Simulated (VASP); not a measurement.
GaAs:

```
Ga As
1.0
     0.11009    2.82985    2.82985
     2.82985    0.11009    2.82985
     2.82985    2.82985    0.11009
Ga As
1 1
Cartesian
  0.0163 0.0163 0.0163
  1.4261 1.4261 1.4261
```

This cell differs from its parent crystal: epitaxial 111 strain -4.0%.

Base run:

```yaml
Program: VASP 6.6.1
Functional: r2SCAN
Potentials_or_basis: VASP PAW PBE potentials, release 64 (Ga_d, As)
Cutoff: 520 eV
k_mesh: 8 × 8 × 8
Occupations: gaussian, width 0.01 eV
Spin: no spin polarisation
```

Its results: band gap on the k mesh 1.07 eV; pressure 5.5 GPa; largest force 0.004 eV/Å.

Q: The run is repeated on the same cell with these changes: functional from r2SCAN to PBE; occupations from gaussian, width 0.01 eV to fermi-dirac, width 0.02 eV. What comes out?

A: Band gap on the k mesh 0.61 eV; pressure 8.4 GPa; largest force 0.045 eV/Å.

Caveats: the cell stands under pressure; the PAW data sets were made with another functional, which shifts forces and pressure a little (at least some runs).

A k mesh can miss the band edges.

Wall time of the runs with 2 atoms in the input: PBE single point, 78 s; r2SCAN single point, 5.1 min. They ran on one MPI rank of Intel Xeon 8259CL. Launch command: `mpirun -np 1 vasp_std > vasp.out`. The times give a sense of scale, and aren't a controlled comparison. The hosts were shared with other jobs.
